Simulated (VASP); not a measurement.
The system is TiAs.

```xyz
2
Lattice="3.5863 0.0000 0.0000 0.0000 3.5863 0.0000 0.0000 0.0000 2.8093" Properties=species:S:1:pos:R:3 pbc="T T T"
Ti    0.0000    0.0000    0.0000
As    1.7932    1.7932    0.0000
```

Base run:

| Item | Value |
| --- | --- |
| Program | VASP 6.6.1 |
| Functional | PBEsol |
| Potentials or basis | VASP PAW PBE potentials, release 64 (Ti_sv, As) |
| Cutoff | 500 eV |
| k mesh | 8 × 8 × 9 |
| Occupations | fermi-dirac, width 0.05 eV |
| Spin | no spin polarisation |

Its results: band gap on the k mesh zero (an odd number of electrons rules out a gap without spin polarisation); pressure 0.7 GPa.

Problem. The run is repeated on the same cell with these changes: functional from PBEsol to BLYP. What comes out?

Solution. Band gap on the k mesh zero (an odd number of electrons rules out a gap without spin polarisation); pressure 10.9 GPa.

BLYP binds less tightly than PBEsol, so the same cell stands under more pressure.

Caveats: the PAW data sets were made with another functional, which shifts forces and pressure a little; an odd number of electrons without spin polarisation forces a metal; a magnetic or distorted state may lie lower; the cell stands under pressure (at least some runs).

Wall times with 2 atoms in the input: PBEsol single point, 29 s; BLYP single point, 51 s. They ran on one MPI rank of Intel Xeon 8481C. Launch command: `mpirun -np 1 vasp_std > vasp.out`. The times give a sense of scale, and aren't a controlled comparison. The hosts were shared with other jobs.
